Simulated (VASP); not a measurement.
A run of VASP 6.6.1:

File INCAR:

```
PREC = Accurate
ENCUT = 520
EDIFF = 1E-6
ISMEAR = 0
SIGMA = 0.1
LREAL = Auto
LASPH = True
NELM = 60
ALGO = Normal
ISIF = 2
LWAVE = False
LCHARG = False
GGA = PS
ISYM = 0
NBANDS = 86
```

File KPOINTS:

```
Automatic mesh
0
Gamma
  2 2 2
  0.5 0.5 0.5
```

File POSCAR:

```
ZnSe
1.0
   -5.6676000000     -5.6676000000      0.0000000000
    0.0000000000     -5.6676000000      5.6676000000
   -5.6676000000      0.0000000000      5.6676000000
Zn Se
8 8
Direct
    0.5000000000      0.0000000000      0.0000000000
    0.0000000000      0.0000000000      0.0000000000
    0.5000000000      0.5000000000      0.0000000000
    0.0000000000      0.5000000000      0.0000000000
    0.5000000000      0.0000000000      0.5000000000
    0.0000000000      0.0000000000      0.5000000000
    0.5000000000      0.5000000000      0.5000000000
    0.0000000000      0.5000000000      0.5000000000
    0.3750000000      0.3750000000      0.3750000000
    0.8750000000      0.3750000000      0.3750000000
    0.3750000000      0.8750000000      0.3750000000
    0.8750000000      0.8750000000      0.3750000000
    0.3750000000      0.3750000000      0.8750000000
    0.8750000000      0.3750000000      0.8750000000
    0.3750000000      0.8750000000      0.8750000000
    0.8750000000      0.8750000000      0.8750000000
```

Potentials or basis: VASP PAW PBE potentials, release 64 (Zn, Se).

Launch:

```sh
$ cat potpaw_PBE.64/Zn/POTCAR potpaw_PBE.64/Se/POTCAR > POTCAR
$ mpirun -np 1 vasp_std > vasp.out
```

Hardware: 1 thread of Intel(R) Xeon(R) 6975P-C (Granite Rapids) (shared host).

**Question.** Estimate the wall time of this run.

**Answer.** Run time: 13 min on 1 thread of Intel(R) Xeon(R) 6975P-C (Granite Rapids) (shared host), peak memory 0.64 GiB. Counts: scf iterations 16, k points 16.
